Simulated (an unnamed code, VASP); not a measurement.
## Two plane-wave programs on Al

INCAR

```
PREC     = Accurate       # precision mode
ENCUT    = 520            # plane-wave cutoff, eV
EDIFF    = 1E-6           # SCF threshold, eV
ISMEAR   = 0              # smearing method
SIGMA    = 0.15           # smearing width, eV
LREAL    = F              # projectors in reciprocal space
LASPH    = T              # aspherical terms in the spheres
NELM     = 60             # most SCF steps
ALGO     = Fast           # electronic algorithm
ISIF     = 2              # what is computed and relaxed
LWAVE    = F              # write WAVECAR
LCHARG   = F              # write CHGCAR
GGA      = PS             # functional
NBANDS   = 8              # bands
```

File KPOINTS:

```
Automatic mesh
0
Gamma
  26 26 26
```

File POSCAR:

```
Al
1.0
   -1.6787287591      1.5341492487      1.6064390039
    1.6787287591     -1.5341492487      1.6064390039
    1.6787287591      1.5341492487     -1.6064390039
Al
1
Direct
    0.0000000000      0.0000000000      0.0000000000
```

Input for the unnamed code:

```yaml
crystal:
  lattice:
    - [-1.6787287591, 1.5341492487, 1.6064390039]
    - [1.6787287591, -1.5341492487, 1.6064390039]
    - [1.6787287591, 1.5341492487, -1.6064390039]
  atoms:
    - { symbol: Al, position: [0.0, 0.0, 0.0] }
basis:
  ecutwfc: 420
kpoints:
  mp_grid: { grid: [26, 26, 26] }
hamiltonian:
  xc: pbesol
scf:
  occupations: { method: gaussian, width: 0.15 }
output:
  forces: true
  stress: true
  eigenvalues: true
```

Change from the starting cell: strain +0.0450 x Voigt [1, -1, 0, 0, 0, 0], atoms carried along.

Alike in both runs: task single point; functional PBEsol; k mesh 26 × 26 × 26; occupations gaussian, width 0.15 eV; no spin polarisation.

```csv
,VASP,unnamed code
version,VASP 6.6.1,unnamed code
potentials or method,"VASP PAW PBE potentials, release 64 (Al)","scalar-relativistic, plane waves, PAW"
plane-wave cutoff (eV),520,420
valence electrons in the cell,3,3
```

```tsv
	VASP	unnamed code	unnamed code less VASP
gap on the k mesh at the Fermi level (eV)	none	none	-
pressure (GPa)	0.1	0.0	-0.07
traceless stress, the component that is largest in VASP (GPa)	1.71	1.71	-0.003
```

VASP's potentials were made for PBE, not for PBEsol. A gap of «none» marks a metal or a gap that the smearing closes.

Time and hardware:

|  | unnamed code | VASP |
| --- | --- | --- |
| wall time | 15 s | not given |
| run on | 1 thread | 1 core |
| processor | Arm Neoverse V1 | Intel Xeon 6975P-C (Granite Rapids) |
| launch command | `dft run input.yaml --threads 1 --pin off --max-ram 2560MiB --backend cpu --events-out ev --progress --plain --runs-dir out` | `mpirun -np 1 vasp_std > vasp.out` |

Each run was timed once on a shared host, so it is rough. A time includes anything else that the run computed. The unnamed code was a development build. These times show the scale of the cost.
